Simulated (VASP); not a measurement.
**LiTa3O4: relaxation of cell and atoms with PBE**

The system is LiTa3O4.

```
CELL_PARAMETERS angstrom
2.87952 0.00000 0.00000
0.00000 2.89865 0.00000
0.00000 0.00000 10.87713
ATOMIC_POSITIONS crystal
Li 0.00000 0.00000 0.86558
Ta 0.50000 0.00000 0.37987
Ta 0.50000 0.50000 0.60196
Ta 0.00000 0.50000 0.08316
O 0.00000 0.00000 0.68673
O 0.50000 0.00000 0.14318
O 0.50000 0.50000 0.94437
O 0.00000 0.50000 0.29515
```

The cell was generated, and may not be a known phase.

```yaml
Program: VASP 6.6.1
Task: relaxation of cell and atoms
Functional: PBE
Potentials_or_basis: VASP PAW PBE potentials, release 64 (Li_sv, Ta_pv, O)
Cutoff: 600 eV
k_mesh: 10 × 10 × 4
Occupations: gaussian, width 0.1 eV
Spin: no spin polarisation
Dipole_correction: no
Further_INCAR_settings: ALGO = Normal; EDIFF = 1e-06; IBRION = 2; EDIFFG = -0.01; NSW = 100; ISIF = 3
```

| Property | Result |
| --- | --- |
| Energy gained by relaxing | 1.0 meV/atom |
| Ionic steps | 16 |
| Pressure after relaxing | 0.0 GPa |
| Largest force after relaxing | 0.006 eV/Å |
| Band gap on the k mesh | zero (bands 30 and 31 overlap by 0.72 eV) |

Forces in eV/Å, atoms in the order of the input:
```
Li   0.000  0.000 -0.002
Ta   0.000  0.000  0.003
Ta   0.000  0.000  0.000
Ta   0.000  0.000  0.002
O    0.000  0.000  0.000
O    0.000  0.000  0.004
O    0.000  0.000 -0.006
O    0.000  0.000  0.000
```

Step by step:
| step | energy change (eV) | largest force (eV/Å) | pressure (GPa) | volume (Å³) |
| --- | --- | --- | --- | --- |
| 1 | 0.0000 | 0.2693 | 0.17 | 90.79 |
| 2 | -0.0053 | 0.1225 | -0.43 | 90.95 |
| 3 | -0.0054 | 0.1155 | -0.40 | 90.94 |
| 4 | -0.0067 | 0.0729 | 0.47 | 90.63 |
| 5 | -0.0069 | 0.0752 | 0.24 | 90.71 |
| 6 | -0.0075 | 0.0640 | -0.07 | 90.85 |
| 7 | -0.0076 | 0.0586 | -0.20 | 90.92 |
| 8 | -0.0080 | 0.0332 | -0.08 | 90.89 |
| 9 | -0.0080 | 0.0441 | -0.01 | 90.87 |
| 10 | -0.0081 | 0.0277 | 0.00 | 90.85 |
| 11 | -0.0082 | 0.0335 | 0.02 | 90.83 |
| 12 | -0.0082 | 0.0198 | -0.02 | 90.84 |
| 13 | -0.0082 | 0.0107 | -0.06 | 90.84 |
| 14 | -0.0083 | 0.0142 | 0.04 | 90.79 |
| 15 | -0.0083 | 0.0147 | 0.04 | 90.79 |
| 16 | -0.0083 | 0.0062 | 0.03 | 90.78 |

Final structure:
```xyz
8
Lattice="2.8621 0.0000 0.0000 0.0000 2.9132 0.0000 0.0000 0.0000 10.8879" Properties=species:S:1:pos:R:3 pbc="T T T"
Li    0.0000    0.0000    9.4336
Ta    1.4310    0.0000    4.1509
Ta    1.4310    1.4566    6.5600
Ta    0.0000    1.4566    0.9108
O     0.0000    0.0000    7.4786
O     1.4310    0.0000    1.5347
O     1.4310    1.4566   10.2616
O     0.0000    1.4566    3.2215
```

Levels at points of the mesh, in eV from the Fermi level:
| k point | band 26 | band 27 | band 28 | band 29 | band 30 | band 31 | band 32 | band 33 | band 34 | band 35 |
| --- | --- | --- | --- | --- | --- | --- | --- | --- | --- | --- |
| (0.00, 0.00, 0.00) | -3.65 | -3.53 | -3.24 | -3.04 | -2.63 | 0.41 | 1.54 | 1.66 | 2.35 | 2.39 |
| (0.50, 0.00, 0.00) | -3.00 | -2.92 | -1.35 | -0.93 | 0.36 | 0.74 | 1.11 | 1.46 | 1.69 | 2.69 |
| (0.00, 0.50, 0.00) | -4.48 | -2.70 | -2.42 | -0.95 | -0.57 | 0.75 | 1.06 | 2.36 | 2.37 | 3.07 |
| (0.50, 0.50, 0.00) | -4.53 | -1.13 | -0.84 | -0.55 | -0.08 | 0.12 | 3.06 | 3.60 | 3.61 | 3.80 |
| (0.00, 0.00, 0.50) | -3.66 | -3.63 | -3.35 | -3.17 | -2.17 | 0.36 | 1.47 | 1.66 | 2.12 | 2.35 |
| (0.50, 0.00, 0.50) | -3.01 | -2.92 | -1.40 | -0.97 | 0.42 | 0.74 | 1.12 | 1.45 | 1.69 | 2.67 |
| (0.00, 0.50, 0.50) | -4.48 | -2.70 | -2.44 | -0.94 | -0.57 | 0.75 | 1.04 | 2.36 | 2.39 | 3.11 |
| (0.50, 0.50, 0.50) | -4.51 | -1.14 | -0.85 | -0.53 | -0.09 | 0.09 | 3.06 | 3.61 | 3.69 | 3.80 |

Wall time 22 min on 1 thread of Intel(R) Xeon(R) 6975P-C (Granite Rapids) (shared host), peak memory 0.49 GiB.

Caveat: the cutoff is under 1.25 times the usual one of these potentials, so pressure, stress and relaxed cells hold a basis-set (Pulay) error; spin-orbit coupling is left out, which moves the levels of the heavy elements.
